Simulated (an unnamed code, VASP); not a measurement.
**One calculation of SnSO, two programs**

```xyz
3
Lattice="3.3272 0.0000 0.0000 -1.6636 2.8814 0.0000 0.0000 0.0000 29.5066" Properties=species:S:1:pos:R:3 pbc="T T T"
Sn    0.0000    1.9209    9.1976
O     1.6636    0.9605   10.2880
S     1.6636    0.9605    7.5144
```

Alike in both runs: task single point; functional LDA; k mesh 12 × 12 × 1; occupations fermi-dirac, width 0.02 eV; no spin polarisation.

```csv
,VASP,unnamed code
version,VASP 6.6.1,unnamed code
potentials or method,"VASP PAW LDA potentials, release 64 (Sn_d, O, S)","plane waves, PAW"
plane-wave cutoff (eV),520,420
valence electrons in the cell,26,26
```

|  | VASP | unnamed code | unnamed code less VASP |
| --- | --- | --- | --- |
| rms of the force components (eV/Å) | 0.095 | 0.118 | +0.0234 |

LDA's correlation is that of Perdew and Zunger in VASP and of Perdew and Wang (1992) in the unnamed code. Atom by atom the forces differ by 0.024 eV/Å (rms over components). The unnamed code's warnings: xc potential rough in thin density.

Run times:

|  | VASP | unnamed code |
| --- | --- | --- |
| wall time | not given | 6.5 s |
| run on | 1 core | 4 threads |
| processor | AMD EPYC 9755 | Arm Neoverse N1 |
| launch command | `mpirun -np 1 vasp_std > vasp.out` | `dft run input.yaml --threads 4 --pin off --max-ram 5529MiB --backend cpu --events-out ev --progress --plain --runs-dir out` |

Each run was timed once on a shared host, so it is rough. A run may also have computed things that aren't shown. The unnamed code was a development build. These times show the scale of the cost.
